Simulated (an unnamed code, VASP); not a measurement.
Given: the input of a run of the unnamed code on Nb.

File input.yaml:

```yaml
crystal:
  lattice:
    - [0.0, 2.0727, 2.115]
    - [2.0727, 0.0, 2.115]
    - [2.0727, 2.0727, 0.0]
  atoms:
    - { symbol: Nb, position: [0.0, 0.0, 0.0] }
kpoints:
  mp_grid: { grid: [11, 11, 11] }
scf:
  occupations: { method: fermi_dirac, width: 0.05 }
hamiltonian:
  xc: pbesol
  pseudopotentials: { kind: all_electron, lapw: { basis_error: 0.001 } }
output:
  forces: true
  stress: true
  eigenvalues: true
```

Potentials or basis: all-electron LAPW, scalar-relativistic.

Launch:

```bash
$ dft run input.yaml --threads 1 --pin off --max-ram 3072MiB --backend cpu --events-out ev --progress --plain --runs-dir out
```

Question: Translate it to VASP 6.6.1. Potentials there: VASP PAW PBE potentials, release 64 (Nb_sv).

Answer: As run (the cutoff follows the program's own potentials):

The input INCAR:

```
SYSTEM = Nb
ALGO = Normal
EDIFF = 1E-6
ENCUT = 500
GGA = PS
GGA_COMPAT = .False.
ISIF = 2
ISMEAR = -1
LASPH = .True.
LCHARG = .False.
LREAL = .False.
LWAVE = .False.
NBANDS = 12
NELM = 120
PREC = Accurate
SIGMA = 0.05
```

Contents of KPOINTS:

```
k-points
0
Gamma
  11 11 11
  0 0 0
```

POSCAR

```
Nb
1.0
    0.0000000000      2.0727000000      2.1150000000
    2.0727000000      0.0000000000      2.1150000000
    2.0727000000      2.0727000000      0.0000000000
Nb
1
Direct
    0.0000000000      0.0000000000      0.0000000000
```

Potentials or basis: VASP PAW PBE potentials, release 64 (Nb_sv).

Command:

```console
$ cat potpaw_PBE.64/Nb_sv/POTCAR > POTCAR
$ mpirun -np 1 vasp_std > vasp.out
```

Both were run:

|  | VASP | unnamed code | unnamed code less VASP |
| --- | --- | --- | --- |
| gap on the k mesh at the Fermi level (eV) | none | none | - |
| pressure (GPa) | -1.3 | -1.0 | +0.34 |
| traceless stress, the component that is largest in VASP (GPa) | 3.78 | 3.80 | +0.017 |

VASP's potentials were made for PBE, not for PBEsol. A gap of «none» marks a metal or a gap that the smearing closes. The unnamed code ran all-electron here, and VASP with PAW potentials.

Cost of the runs:

- unnamed code: 7.4 s of wall time on 1 thread of an AMD EPYC 7R13 (Zen 3), started by `dft run input.yaml --threads 1 --pin off --max-ram 3072MiB --backend cpu --events-out ev --progress --plain --runs-dir out`.

Each run was timed once on a shared host, so it is rough. A run may also have computed things that aren't shown. The unnamed code was a development build. These times show the scale of the cost.
